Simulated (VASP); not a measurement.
# PPt (F-43m) in VASP: further runs

Aim: see how the results for PPt move with the level of theory and the settings. Levels: r2SCAN+U, r2SCAN. Tasks: single point.

All numbers are computed with VASP 6.6.1; they aren't measurements. Logs are shortened: lines on timing, memory, paths and dates and some standing lists are left out, and cuts for length are marked.

## 1. The cell of the first run

Symmetry: F-43m, No. 216, cubic system. Conventional cell: a = 5.323 Å, b = 5.323 Å, c = 5.323 Å, α = 90.00°, β = 90.00°, γ = 90.00°. Pt (site symmetry -43m) has 4 P at 2.31 Å within 3.0 Å. Within 3.0 Å of P (site symmetry -43m) lie 4 Pt at 2.31 Å.

## 2. Single point, r2SCAN+U

Contents of POSCAR:

```
PPt
1.0
    0.0000000000      2.6616641766      2.6616641766
    2.6616641766      0.0000000000      2.6616641766
    2.6616641766      2.6616641766      0.0000000000
Pt P
1 1
Direct
    0.0000000000      0.0000000000      0.0000000000
    0.2500000000      0.2500000000      0.2500000000
```

Contents of INCAR.step1:

```
ALGO = Normal
EDIFF = 1E-5
ENCUT = 630
GGA = PE
GGA_COMPAT = F
ISMEAR = -5
LASPH = T
LCHARG = F
LDAU = T
LDAUJ = 0 0
LDAUL = 2 -1
LDAUTYPE = 2
LDAUU = 5 0
LMAXMIX = 4
LREAL = F
LWAVE = T
NBANDS = 18
NELM = 200
PREC = Accurate
SIGMA = 0.1
```

Contents of INCAR.step2:

```
ALGO = Normal
EDIFF = 1E-6
ENCUT = 630
GGA_COMPAT = F
ISIF = 2
ISMEAR = -5
ISTART = 1
LASPH = T
LCHARG = T
LDAU = T
LDAUJ = 0 0
LDAUL = 2 -1
LDAUPRINT = 1
LDAUTYPE = 2
LDAUU = 5 0
LELF = T
LMAXMIX = 4
LMIXTAU = T
LREAL = F
LVHAR = T
LWAVE = F
METAGGA = R2SCAN
NBANDS = 18
NELM = 200
PREC = Accurate
SIGMA = 0.1
```

Contents of KPOINTS:

```
k-points
0
Gamma
  12 12 12
```

Potentials or basis: VASP PAW PBE potentials, release 64 (Pt_sv_GW, P).

Command:

```
> cat potpaw_PBE.64/Pt_sv_GW/POTCAR potpaw_PBE.64/P/POTCAR > POTCAR
> cp INCAR.step1 INCAR
> mpirun -np 1 vasp_std > vasp.out
> cp INCAR.step2 INCAR
> mpirun -np 1 vasp_std > vasp.out
```

OUTCAR:

```text
EDIFF = 1E-6
   ENCUT = 630
   ISIF = 2
   ISMEAR = -5
   ISTART = 1
   LASPH = T
   LREAL = F
   METAGGA = R2SCAN
   NELM = 200
   PREC = Accurate

 ion  position               nearest neighbor table
   1  0.000  0.000  0.000-   2 2.31   2 2.31   2 2.31   2 2.31
   2  0.250  0.250  0.250-   1 2.31   1 2.31   1 2.31   1 2.31

  LATTYP: Found a face centered cubic cell.
 ALAT       =     5.3233283532

  Lattice vectors:

 A1 = (   0.0000000000,   2.6616641766,   2.6616641766)
 A2 = (   2.6616641766,   0.0000000000,   2.6616641766)
 A3 = (   2.6616641766,   2.6616641766,   0.0000000000)

Analysis of symmetry for initial positions (statically):
=====================================================================
 Subroutine PRICEL returns:
 Original cell was already a primitive cell.

 Routine SETGRP: Setting up the symmetry group for a
 face centered cubic supercell.

 Subroutine GETGRP returns: Found 24 space group operations
 (whereof 24 operations were pure point group operations)
 out of a pool of 48 trial point group operations.

The static configuration has the point symmetry T_d .

Analysis of symmetry for dynamics (positions and initial velocities):
=====================================================================
 Subroutine PRICEL returns:
 Original cell was already a primitive cell.

 Routine SETGRP: Setting up the symmetry group for a
 face centered cubic supercell.

 Subroutine GETGRP returns: Found 24 space group operations
 (whereof 24 operations were pure point group operations)
 out of a pool of 48 trial point group operations.

The dynamic configuration has the point symmetry T_d .

 Subroutine INISYM returns: Found 24 space group operations
 (whereof 24 operations are pure point group operations),
 and found     1 'primitive' translations

----------------------------------------------------------------------------------------

                                     Primitive cell

  volume of cell :      37.7129

  direct lattice vectors                    reciprocal lattice vectors
[... 139 lines left out ...]
 -0.0000  0.0000  0.8629  0.0000  0.0000
  0.0000  0.0000  0.0000  0.7854  0.0000
  0.0000 -0.0000  0.0000  0.0000  0.8629

spin component  2

  0.7854  0.0000 -0.0000  0.0000  0.0000
  0.0000  0.7854  0.0000  0.0000 -0.0000
 -0.0000  0.0000  0.8629  0.0000  0.0000
  0.0000  0.0000  0.0000  0.7854  0.0000
  0.0000 -0.0000  0.0000  0.0000  0.8629

 occupancies and eigenvectors

  o =  0.7854  v =  0.0000  0.9679  0.0000 -0.2515  0.0000  0.0000  0.0000  0.0000  0.0000  0.0000      0.0000  0.0000  0.0000  0.0000  0.0000  0.0000  0.0000  0.0000  0.0000  0.0000
  o =  0.7854  v =  0.0000  0.0000  0.0000  0.0000  0.0000  0.0000  0.9679  0.0000 -0.2515  0.0000      0.0000  0.0000  0.0000  0.0000  0.0000  0.0000  0.0000  0.0000  0.0000  0.0000
  o =  0.7854  v =  1.0000  0.0000  0.0000  0.0000  0.0000  0.0000  0.0000  0.0000  0.0000  0.0000      0.0000  0.0000  0.0000  0.0000  0.0000  0.0000  0.0000  0.0000  0.0000  0.0000
  o =  0.7854  v =  0.0000  0.0000  0.0000  0.0000  0.0000  1.0000  0.0000  0.0000  0.0000  0.0000      0.0000  0.0000  0.0000  0.0000  0.0000  0.0000  0.0000  0.0000  0.0000  0.0000
  o =  0.7854  v =  0.0000  0.0000  0.0000  0.0000  0.0000  0.0000  0.2515 -0.0000  0.9679  0.0000      0.0000  0.0000  0.0000  0.0000  0.0000  0.0000  0.0000  0.0000  0.0000  0.0000
  o =  0.7854  v =  0.0000  0.2515 -0.0000  0.9679  0.0000  0.0000  0.0000  0.0000  0.0000  0.0000      0.0000  0.0000  0.0000  0.0000  0.0000  0.0000  0.0000  0.0000  0.0000  0.0000
  o =  0.8629  v =  0.0000 -0.0000  0.0050 -0.0000  1.0000  0.0000  0.0000  0.0000  0.0000  0.0000      0.0000  0.0000  0.0000  0.0000  0.0000  0.0000  0.0000  0.0000  0.0000  0.0000
  o =  0.8629  v =  0.0000  0.0000  0.0000  0.0000  0.0000  0.0000 -0.0000  0.0050 -0.0000  1.0000      0.0000  0.0000  0.0000  0.0000  0.0000  0.0000  0.0000  0.0000  0.0000  0.0000
  o =  0.8629  v =  0.0000 -0.0000  1.0000  0.0000 -0.0050  0.0000  0.0000  0.0000  0.0000  0.0000      0.0000  0.0000  0.0000  0.0000  0.0000  0.0000  0.0000  0.0000  0.0000  0.0000
  o =  0.8629  v =  0.0000  0.0000  0.0000  0.0000  0.0000  0.0000 -0.0000  1.0000  0.0000 -0.0050      0.0000  0.0000  0.0000  0.0000  0.0000  0.0000  0.0000  0.0000  0.0000  0.0000

 number of electron      22.9999999 magnetization

 Free energy of the ion-electron system (eV)
  ---------------------------------------------------
  ext. energy  EPLUGINS =         0.00000000
  ---------------------------------------------------
  free energy    TOTEN  =       -57.02068260 eV

  energy without entropy =      -57.02068260  energy(sigma->0) =      -57.02068260

 E-fermi :   6.8286     XC(G=0): -11.7683

 val. band max:        6.7793264078   @ k =   0.5000   0.2500   0.0000
 cond. band min:       6.7984881295   @ k =  -0.3333   0.4167   0.0833
 fundamental gap:      0.0191617217
 Fermi energy:         6.8285807654

 k-point     1 :       0.0000    0.0000    0.0000
  band No.  band energies     occupation
      1     -93.2402      2.00000
      2     -47.1554      2.00000
      3     -47.1554      2.00000
      4     -47.1554      2.00000
      5      -6.7242      2.00000
      6       0.0155      2.00000
[... 481 lines left out ...]
      5      -5.2678      2.00000
      6       0.2724      2.00000
[... 10 lines left out ...]
     17      18.0226      0.00000
     18      19.9047      0.00000

 [... further k-points ...]

------------------------ aborting loop because EDIFF is reached ----------------------------------------

  FORCE on cell =-STRESS in cart. coord.  units (eV):
  Direction    XX          YY          ZZ          XY          YZ          ZX
  --------------------------------------------------------------------------------------
  -------------------------------------------------------------------------------------
  Total       -0.6817637     -0.6817637     -0.6817637      0.0000000      0.0000000     -0.0000000
  in kB      -28.9637413    -28.9637413    -28.9637413      0.0000000      0.0000000     -0.0000000
  external PRESSURE =     -28.9637413 kB  Pullay stress =       0.0000000 kB

 VOLUME and BASIS-vectors are now :
 -----------------------------------------------------------------------------
  energy-cutoff  :      630.00
  volume of cell :       37.71
      direct lattice vectors                 reciprocal lattice vectors
     0.000000000  2.661664177  2.661664177    -0.187852399  0.187852399  0.187852399
     2.661664177  0.000000000  2.661664177     0.187852399 -0.187852399  0.187852399
     2.661664177  2.661664177  0.000000000     0.187852399  0.187852399 -0.187852399

 POSITION                                       TOTAL-FORCE (eV/Angst)
 -----------------------------------------------------------------------------------
      0.00000      0.00000      0.00000        -0.000000     -0.000000     -0.000000
      1.33083      1.33083      1.33083         0.000000      0.000000      0.000000
 -----------------------------------------------------------------------------------
    total drift:                               -0.000000     -0.000000     -0.000000

  FREE ENERGIE OF THE ION-ELECTRON SYSTEM (eV)
  ---------------------------------------------------
  free  energy   TOTEN  =       -57.0206826005 eV

  energy  without entropy=      -57.0206826005  energy(sigma->0) =      -57.02068260
```

OSZICAR.step1:

```text
N       E                     dE             d eps       ncg     rms          rms(c)
DAV:   1     0.173206817828E+03    0.17321E+03   -0.15652E+04  2952   0.141E+03
DAV:   2    -0.314990190237E+01   -0.17636E+03   -0.17226E+03  3252   0.398E+02
DAV:   3    -0.906085424620E+01   -0.59110E+01   -0.58652E+01  3022   0.670E+01
DAV:   4    -0.910001935394E+01   -0.39165E-01   -0.39193E-01  3272   0.568E+00
DAV:   5    -0.910024810080E+01   -0.22875E-03   -0.22872E-03  2952   0.405E-01    0.709E+01
DAV:   6    -0.788923995030E+01    0.12110E+01   -0.53951E+00  2808   0.205E+01    0.441E+01
DAV:   7    -0.788322696764E+01    0.60130E-02   -0.65568E-01  2782   0.939E+00    0.166E+01
DAV:   8    -0.785748918022E+01    0.25738E-01   -0.68738E-02  2848   0.263E+00    0.954E-01
DAV:   9    -0.785772448055E+01   -0.23530E-03   -0.11633E-02  3032   0.826E-01    0.450E-01
DAV:  10    -0.785781134831E+01   -0.86868E-04   -0.10470E-03  2886   0.355E-01    0.185E-01
DAV:  11    -0.785792554882E+01   -0.11420E-03   -0.15284E-04  2876   0.126E-01    0.675E-02
DAV:  12    -0.785795713066E+01   -0.31582E-04   -0.93037E-05  2852   0.103E-01    0.276E-02
DAV:  13    -0.785796040866E+01   -0.32780E-05   -0.82675E-06  1620   0.254E-02
   1 F= -.78579604E+01 E0= -.78579604E+01  d E =0.000000E+00
```

Wall time 1.8 min (1 thread of Intel Xeon Platinum 8488C (Sapphire Rapids), shared host); peak memory 0.23 GiB.

What came out:

```yaml
Free_energy: -57.0207 eV
Pressure: -2.9 GPa
Band_gap_on_the_k_mesh: zero (an odd number of electrons rules out a gap without spin polarisation)
```

Eigenvalues of the final occupation matrices:
| site | spin | trace | eigenvalues |
| --- | --- | --- | --- |
| site 1 d | 1 | 4.08 | 0.79 0.79 0.79 0.86 0.86 |
| site 1 d | 2 | 4.08 | 0.79 0.79 0.79 0.86 0.86 |

Caveat: the PAW data sets were made with another functional, which shifts forces and pressure a little; spin-orbit coupling is left out, which moves the levels of the heavy elements; an odd number of electrons without spin polarisation forces a metal; a magnetic or distorted state may lie lower; U without spin polarisation on a metal has little footing; the U is typed as a test and isn't derived for this compound; tetrahedron occupations give inexact forces and stress in metals.

## 3. Single point, r2SCAN (18.88 Å³/atom)

Contents of POSCAR:

```
PPt
1.0
    0.0000000000      2.6625643257      2.6625643257
    2.6625643257      0.0000000000      2.6625643257
    2.6625643257      2.6625643257      0.0000000000
Pt P
1 1
Direct
    0.0000000000      0.0000000000      0.0000000000
    0.2500000000      0.2500000000      0.2500000000
```

Contents of INCAR.step1:

```
SYSTEM = PPt
ALGO = Normal
EDIFF = 1E-5
ENCUT = 550
GGA = PE
GGA_COMPAT = .False.
ISMEAR = 0
LASPH = .True.
LCHARG = .False.
LREAL = .False.
LWAVE = .True.
NBANDS = 14
NELM = 120
PREC = Accurate
SIGMA = 0.05
```

Contents of INCAR.step2:

```
SYSTEM = PPt
ALGO = Normal
EDIFF = 1E-6
ENCUT = 550
GGA_COMPAT = .False.
ISIF = 2
ISMEAR = 0
ISTART = 1
LASPH = .True.
LCHARG = .False.
LMIXTAU = .True.
LREAL = .False.
LWAVE = .False.
METAGGA = R2SCAN
NBANDS = 14
NELM = 120
PREC = Accurate
SIGMA = 0.05
```

Contents of KPOINTS:

```
k-points
0
Gamma
  12 12 12
  0 0 0
```

Potentials or basis: VASP PAW PBE potentials, release 64 (Pt, P).

Command:

```
> cat potpaw_PBE.64/Pt/POTCAR potpaw_PBE.64/P/POTCAR > POTCAR
> cp INCAR.step1 INCAR
> mpirun -np 1 vasp_std > vasp.out
> cp INCAR.step2 INCAR
> mpirun -np 1 vasp_std > vasp.out
```

Wall time 2 min (1 thread of Intel Xeon 8481C, shared host); peak memory 0.2 GiB.

It converged, with:

| Quantity | Value |
| --- | --- |
| Free energy | -61.2540 eV |
| Pressure | -0.2 GPa |
| Band gap on the k mesh | zero (an odd number of electrons rules out a gap without spin polarisation) |

Levels at points of the mesh, in eV from the Fermi level:
| k point | band 4 | band 5 | band 6 | band 7 | band 8 | band 9 | band 10 | band 11 |
| --- | --- | --- | --- | --- | --- | --- | --- | --- |
| (0.00, 0.00, 0.00) | -6.55 | -4.08 | -4.08 | 3.63 | 4.26 | 4.26 | 4.26 | 7.07 |
| (0.50, 0.00, 0.00) | -6.12 | -3.78 | -3.78 | -3.25 | 1.65 | 1.65 | 4.61 | 8.71 |
| (0.50, 0.50, 0.00) | -4.95 | -3.79 | -3.42 | -3.15 | -1.15 | -1.15 | 6.14 | 6.18 |

Caveat: the PAW data sets were made with another functional, which shifts forces and pressure a little; spin-orbit coupling is left out, which moves the levels of the heavy elements; an odd number of electrons without spin polarisation forces a metal; a magnetic or distorted state may lie lower.

The gap in the log of VASP goes by the Fermi energy; the results here count the filled bands.